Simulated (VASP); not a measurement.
# Si5Ge (P3m1) in VASP: notebook

Runs on Si5Ge. Level: PBE. Tasks: single point.

Everything below comes from runs of VASP 6.6.1. Logs are shortened: lines on timing, memory, paths and dates and some standing lists are left out, and cuts for length are marked.

## (1) The cell of the first run

Symmetry: P3m1, No. 156, trigonal system. The conventional cell has a = 3.873 Å, b = 3.873 Å, c = 9.485 Å, α = 90.00°, β = 90.00°, γ = 120.00°. Within 3.1 Å of Si (site symmetry 3m) lie 3 Si at 2.37 Å and 1 Ge at 2.40 Å. Si (site symmetry 3m) has 4 Si at 2.36 to 2.37 Å within 3.1 Å. Within 3.1 Å of Si (site symmetry 3m) lie 1 Si at 2.35 Å and 3 Ge at 2.38 Å. Within 3.1 Å of Si (site symmetry 3m) lie 4 Si at 2.36 to 2.37 Å. Within 3.1 Å of Si (site symmetry 3m) lie 4 Si at 2.35 to 2.37 Å. Ge (site symmetry 3m) has 4 Si at 2.38 to 2.40 Å within 3.1 Å.

## (2) Single point, PBE

INCAR

```
PREC     = Accurate       # precision mode
ENCUT    = 500            # plane-wave cutoff, eV
EDIFF    = 1E-6           # SCF threshold, eV
ISMEAR   = 1              # smearing method
SIGMA    = 0.05           # smearing width, eV
LREAL    = F              # projectors in reciprocal space
LASPH    = T              # aspherical terms in the spheres
NELM     = 120            # most SCF steps
ALGO     = Normal         # electronic algorithm
ISIF     = 2              # what is computed and relaxed
LWAVE    = F              # write WAVECAR
LCHARG   = F              # write CHGCAR
GGA      = PE             # functional
NBANDS   = 26             # bands
GGA_COMPAT= F
```

KPOINTS

```
regular mesh
0
Gamma
  6 6 2
```

POSCAR

```
Si5Ge
1.0
    3.8731228747      0.0000000000      0.0000000000
   -1.9365614373      3.3542228015      0.0000000000
    0.0000000000      0.0000000000      9.4848246374
Si Ge
5 1
Direct
    0.0000000000      0.0000000000     -0.0032504489
    0.6666666667      0.3333333333      0.6665279476
    0.3333333333      0.6666666667      0.3366787532
    0.6666666667      0.3333333333      0.9153029420
    0.3333333333      0.6666666667      0.5846298178
    0.0000000000      0.0000000000      0.2501109882
```

Potentials or basis: VASP PAW PBE potentials, release 64 (Si, Ge_d).

Started as:

```
> cat potpaw_PBE.64/Si/POTCAR potpaw_PBE.64/Ge_d/POTCAR > POTCAR
> mpirun -np 1 vasp_std > vasp.out
```

OUTCAR:

```text
PREC = Accurate
   ENCUT = 500
   EDIFF = 1E-6
   ISMEAR = 1
   LREAL = F
   LASPH = T
   NELM = 120
   ISIF = 2
   GGA = PE

 ion  position               nearest neighbor table
   1  0.000  0.000  0.997-   4 2.37   4 2.37   4 2.37   6 2.40
   2  0.667  0.333  0.667-   4 2.36   5 2.37   5 2.37   5 2.37
   3  0.333  0.667  0.337-   5 2.35   6 2.38   6 2.38   6 2.38
   4  0.667  0.333  0.915-   2 2.36   1 2.37   1 2.37   1 2.37
   5  0.333  0.667  0.585-   3 2.35   2 2.37   2 2.37   2 2.37
   6  0.000  0.000  0.250-   3 2.38   3 2.38   3 2.38   1 2.40

  LATTYP: Found a hexagonal cell.
 ALAT       =     3.8731228747
 C/A-ratio  =     2.4488829671

  Lattice vectors:

 A1 = (   3.8731228747,   0.0000000000,   0.0000000000)
 A2 = (  -1.9365614373,   3.3542228015,   0.0000000000)
 A3 = (   0.0000000000,   0.0000000000,   9.4848246374)

Analysis of symmetry for initial positions (statically):
=====================================================================
 Subroutine PRICEL returns:
 Original cell was already a primitive cell.

 Routine SETGRP: Setting up the symmetry group for a
 hexagonal supercell.

 Subroutine GETGRP returns: Found  6 space group operations
 (whereof  6 operations were pure point group operations)
 out of a pool of 24 trial point group operations.

The static configuration has the point symmetry C_3v.

Analysis of symmetry for dynamics (positions and initial velocities):
=====================================================================
 Subroutine PRICEL returns:
 Original cell was already a primitive cell.

 Routine SETGRP: Setting up the symmetry group for a
 hexagonal supercell.

 Subroutine GETGRP returns: Found  6 space group operations
 (whereof  6 operations were pure point group operations)
 out of a pool of 24 trial point group operations.

The dynamic configuration has the point symmetry C_3v.

 Subroutine INISYM returns: Found  6 space group operations
 (whereof  6 operations are pure point group operations),
 and found     1 'primitive' translations

----------------------------------------------------------------------------------------

                                     Primitive cell

  volume of cell :     123.2204

  direct lattice vectors                    reciprocal lattice vectors
     3.873122875  0.000000000  0.000000000     0.258189588  0.149065828  0.000000000
    -1.936561437  3.354222802  0.000000000     0.000000000  0.298131656  0.000000000
     0.000000000  0.000000000  9.484824637     0.000000000  0.000000000  0.105431575

  length of vectors
     3.873122875  3.873122875  9.484824637     0.298131656  0.298131656  0.105431575

  position of ions in fractional coordinates (direct lattice)
     0.000000000  0.000000000  0.996749551
     0.666666667  0.333333333  0.666527948
     0.333333333  0.666666667  0.336678753
     0.666666667  0.333333333  0.915302942
     0.333333333  0.666666667  0.584629818
     0.000000000  0.000000000  0.250110988

  ion indices of the primitive-cell ions
   primitive index   ion index
                 1           1
                 2           2
                 3           3
                 4           4
                 5           5
                 6           6

----------------------------------------------------------------------------------------

 KPOINTS: regular mesh

Automatic generation of k-mesh.
 Grid dimensions read from file:
 generate k-points for:    6    6    2

 Generating k-lattice:

  Cartesian coordinates                     Fractional coordinates (reciprocal lattice)
     0.043031598  0.024844305  0.000000000     0.166666667  0.000000000  0.000000000
     0.000000000  0.049688609  0.000000000     0.000000000  0.166666667  0.000000000
     0.000000000  0.000000000  0.052715787     0.000000000  0.000000000  0.500000000

  Length of vectors
     0.049688609  0.049688609  0.052715787

  Shift w.r.t. Gamma in fractional coordinates (k-lattice)
     0.000000000  0.000000000  0.000000000

 Subroutine IBZKPT returns following result:
 ===========================================

 Found     14 irreducible k-points:

 Following reciprocal coordinates:
            Coordinates               Weight
  0.000000  0.000000  0.000000      1.000000
  0.166667  0.000000  0.000000      6.000000
  0.333333  0.000000  0.000000      6.000000
  0.500000  0.000000  0.000000      3.000000
  0.166667  0.166667  0.000000      6.000000
  0.333333  0.166667  0.000000     12.000000
  0.333333  0.333333  0.000000      2.000000
  0.000000  0.000000  0.500000      1.000000
  0.166667  0.000000  0.500000      6.000000
  0.333333  0.000000  0.500000      6.000000
  0.500000  0.000000  0.500000      3.000000
  0.166667  0.166667  0.500000      6.000000
  0.333333  0.166667  0.500000     12.000000
  0.333333  0.333333  0.500000      2.000000
   k-points           NKPTS =     14   k-points in BZ     NKDIM =     14   number of bands    NBANDS=     26
   number of dos      NEDOS =    301   number of ions     NIONS =      6
   total plane-waves  NPLWV =  54880
   dimension x,y,z NGX =    28 NGY =   28 NGZ =   70
   dimension x,y,z NGXF=    56 NGYF=   56 NGZF=  140
   ions per type =               5   1
   NGX,Y,Z   is equivalent  to a cutoff of  12.02, 12.02, 12.27 a.u.
   NGXF,Y,Z  is equivalent  to a cutoff of  24.04, 24.04, 24.54 a.u.
 SYSTEM =  unknown system
   PREC   = accura    normal or accurate (medium, high low for compatibility)
   ISTART =      0    job   : 0-new  1-cont  2-samecut
   ICHARG =      2    charge: 1-file 2-atom 10-const
   ISPIN  =      1    spin polarized calculation?
   LNONCOLLINEAR =      F non collinear calculations
   LSORBIT =      F    spin-orbit coupling
   LASPH  =      T    aspherical Exc in radial PAW
   ENCUT  =  500.0 eV  36.75 Ry    6.06 a.u.   7.06  7.06 17.29*2*pi/ulx,y,z
   NELM   =    120;   NELMIN=  2; NELMDL= -5     # of ELM steps
   EDIFF  = 0.1E-05   stopping-criterion for ELM
   LREAL  =      F    real-space projection
   EDIFFG = 0.1E-04   stopping-criterion for IOM
   NSW    =      0    number of steps for IOM
   IBRION =     -1    ionic relax: 0-MD 1-quasi-New 2-CG
   NFREE  =      0    steps in history (QN), initial steepest desc. (CG)
   ISIF   =      2    stress and relaxation
   ISYM   =      2    0-nonsym 1-usesym 2-fastsym
   POTIM  = 0.5000    time-step for ionic-motion
   TEBEG  =    0.0;   TEEND  =   0.0 temperature during run
   PSTRESS=    0.0 pullay stress
   NELECT =      34.0000    total number of electrons
   NUPDOWN=      -1.0000    fix difference up-down
   EMIN   =  10.00;   EMAX   =-10.00  energy-range for DOS
   EFERMI =   0.00;   METHOD = LEGACY
   ISMEAR =     1;   SIGMA  =   0.05  broadening in eV -4-tet -1-fermi 0-gaus
   EFERMI_NEDOS =   21; number of points for ismear=-14 and -15
   IALGO  =     38    algorithm
   IMIX   =      4    mixing-type and parameters
     AMIX     =   0.40;   BMIX     =  1.00
     AMIX_MAG =   1.60;   BMIX_MAG =  1.00
  volume/ion in A,a.u.               =      20.54       138.59
  Fermi-wavevector in a.u.,A,eV,Ry     =   1.065795  2.014060 15.455113  1.135919
  Thomas-Fermi vector in A             =   2.201358
   LORBIT       =      0    0 simple, 1 ext, 2 COOP (PROOUT), +10 PAW based schemes
   GGA     = PE    functional components
   LHFCALC =     F    Hartree Fock is set to
   AEXX    =    0.0000 exact exchange contribution
   IVDW    =     0    specifies the selected vdW correction
   LEPSILON=     F    determine dielectric tensor
   LRPA    =     F    only Hartree local field effects (RPA)
 non-spin polarized calculation
 Methfessel and Paxton  Order N= 1 SIGMA  =   0.05
  energy-cutoff  :      500.00
  volume of cell :      123.22
 maximum number of plane-waves:      3162
   NGX = 15   NGY = 15   NGZ = 35

 number of electron      33.9999993 magnetization

 Free energy of the ion-electron system (eV)
  ---------------------------------------------------
  ext. energy  EPLUGINS =         0.00000000
  ---------------------------------------------------
  free energy    TOTEN  =       -31.52724923 eV

  energy without entropy =      -31.52737081  energy(sigma->0) =      -31.52728976

 E-fermi :   5.7034     XC(G=0):  -9.4894

 val. band max:        5.6640892894   @ k =   0.0000   0.0000   0.0000
 cond. band min:       6.3122700325   @ k =   0.5000   0.0000   0.0000
 fundamental gap:      0.6481807431
 Fermi energy:         5.7033515942

 k-point     1 :       0.0000    0.0000    0.0000
  band No.  band energies     occupation
      1     -18.5177      2.00000
      2     -18.5123      2.00000
      3     -18.5123      2.00000
      4     -18.4857      2.00000
      5     -18.4857      2.00000
      6      -6.4698      2.00000
[... 18 lines left out ...]
     25       9.0006      0.00000
     26       9.3844      0.00000

 k-point     2 :       0.1667    0.0000    0.0000
  band No.  band energies     occupation
      1     -18.5168      2.00000
      2     -18.5125      2.00000
      3     -18.5106      2.00000
      4     -18.4863      2.00000
      5     -18.4850      2.00000
      6      -6.1532      2.00000
[... 18 lines left out ...]
     25       9.8983      0.00000
     26      10.4151      0.00000

 k-point     3 :       0.3333    0.0000    0.0000
  band No.  band energies     occupation
      1     -18.5173      2.00000
      2     -18.5109      2.00000
      3     -18.5078      2.00000
      4     -18.4875      2.00000
      5     -18.4831      2.00000
      6      -5.2456      2.00000
[... 282 lines left out ...]
 k-point    13 :       0.3333    0.1667    0.5000
  band No.  band energies     occupation
      1     -18.5160      2.00000
      2     -18.5106      2.00000
      3     -18.5073      2.00000
      4     -18.4872      2.00000
      5     -18.4830      2.00000
      6      -4.2822      2.00000
[... 18 lines left out ...]
     25      10.7836      0.00000
     26      11.2298      0.00000

 k-point    14 :       0.3333    0.3333    0.5000
  band No.  band energies     occupation
      1     -18.5138      2.00000
      2     -18.5107      2.00000
      3     -18.5083      2.00000
      4     -18.4853      2.00000
      5     -18.4849      2.00000
      6      -3.5526      2.00000
[... 18 lines left out ...]
     25      11.6136      0.00000
     26      11.8816      0.00000

------------------------ aborting loop because EDIFF is reached ----------------------------------------

  FORCE on cell =-STRESS in cart. coord.  units (eV):
  Direction    XX          YY          ZZ          XY          YZ          ZX
  --------------------------------------------------------------------------------------
  -------------------------------------------------------------------------------------
  Total        1.3258150      1.3258150      1.0289593      0.0000000      0.0000000      0.0000000
  in kB       17.2389590     17.2389590     13.3790809      0.0000000      0.0000000      0.0000000
  external PRESSURE =      15.9523330 kB  Pullay stress =       0.0000000 kB

 VOLUME and BASIS-vectors are now :
 -----------------------------------------------------------------------------
  energy-cutoff  :      500.00
  volume of cell :      123.22
      direct lattice vectors                 reciprocal lattice vectors
     3.873122875  0.000000000  0.000000000     0.258189588  0.149065828  0.000000000
    -1.936561437  3.354222802  0.000000000     0.000000000  0.298131656  0.000000000
     0.000000000  0.000000000  9.484824637     0.000000000  0.000000000  0.105431575

 POSITION                                       TOTAL-FORCE (eV/Angst)
 -----------------------------------------------------------------------------------
      0.00000      0.00000      9.45399         0.000000     -0.000000     -0.076077
      1.93656      1.11807      6.32190        -0.000000     -0.000000     -0.003861
     -0.00000      2.23615      3.19334         0.000000     -0.000000      0.081138
      1.93656      1.11807      8.68149        -0.000000      0.000000     -0.005571
     -0.00000      2.23615      5.54511        -0.000000     -0.000000      0.008917
      0.00000      0.00000      2.37226        -0.000000     -0.000000     -0.004546
 -----------------------------------------------------------------------------------
    total drift:                               -0.000000     -0.000000      0.000126

  FREE ENERGIE OF THE ION-ELECTRON SYSTEM (eV)
  ---------------------------------------------------
  free  energy   TOTEN  =       -31.5272492332 eV

  energy  without entropy=      -31.5273708137  energy(sigma->0) =      -31.52728976
```

Run time: 27 s. Hardware: 1 thread of Intel Xeon Platinum 8488C (Sapphire Rapids), shared host; peak memory 0.22 GiB.

What came out:

```
Free energy            : -31.5272 eV
Pressure               : 1.6 GPa
Largest force          : 0.081 eV/Å
Band gap on the k mesh : 0.65 eV (least direct gap 1.47 eV)
```

Forces on the atoms (eV/Å):
```
Si   0.000  0.000 -0.076
Si   0.000  0.000 -0.004
Si   0.000  0.000  0.081
Si   0.000  0.000 -0.006
Si   0.000  0.000  0.009
Ge   0.000  0.000 -0.005
```

Stress tensor (GPa, compression positive):
```
1.72 0.00 0.00
0.00 1.72 0.00
0.00 0.00 1.34
```

Levels at points of the mesh, in eV from the valence-band top:
```csv
k point,band 15,band 16,band 17,band 18,band 19,band 20
"(0.00, 0.00, 0.00)",-0.04,0.00,0.00,1.47,1.49,2.50
"(0.50, 0.00, 0.00)",-2.80,-1.89,-1.77,0.65,0.74,1.88
"(0.00, 0.00, 0.50)",-0.60,-0.36,-0.36,1.27,2.10,2.14
"(0.50, 0.00, 0.50)",-2.56,-1.26,-1.26,0.91,1.17,1.26
```

A k mesh can miss the band edges.

## (3) Single point, PBE

INCAR

```
PREC = Accurate ; ENCUT = 500
EDIFF = 1E-6 ; ISMEAR = 0
SIGMA = 0.01 ; LREAL = F
LASPH = T ; NELM = 120
ALGO = Normal ; ISIF = 2
LWAVE = F ; LCHARG = F
GGA = PE ; NBANDS = 26
GGA_COMPAT = F
```

KPOINTS

```
Automatic mesh
0
Gamma
  6 6 2
  0 0 0.5
```

POSCAR is that of step 2.

Potentials or basis: VASP PAW PBE potentials, release 64 (Si, Ge_d).

Started as:

```
> cat potpaw_PBE.64/Si/POTCAR potpaw_PBE.64/Ge_d/POTCAR > POTCAR
> mpirun -np 1 vasp_std > vasp.out
```

Wall time 22 s (1 thread of Intel Xeon Platinum 8488C (Sapphire Rapids), shared host); peak memory 0.21 GiB.

Results (log left out):

```yaml
Free_energy: -31.5278 eV
Pressure: 1.6 GPa
Largest_force: 0.079 eV/Å
Band_gap_on_the_k_mesh: 0.82 eV (least direct gap 1.47 eV)
```

Forces in eV/Å, atoms in the order of the input:
```
Si   0.000  0.000 -0.079
Si   0.000  0.000 -0.015
Si   0.000  0.000  0.068
Si   0.000  0.000  0.004
Si   0.000  0.000  0.022
Ge   0.000  0.000  0.000
```

Stress tensor (GPa, compression positive):
```
1.61 0.00 0.00
0.00 1.61 0.00
0.00 0.00 1.52
```

Levels at points of the mesh, in eV from the valence-band top:
| k point | band 15 | band 16 | band 17 | band 18 | band 19 | band 20 |
| --- | --- | --- | --- | --- | --- | --- |
| (0.00, 0.00, 0.25) | -0.67 | 0.00 | 0.00 | 1.47 | 1.91 | 2.58 |

Caveat: a shifted mesh leaves out Γ, where band edges can lie.
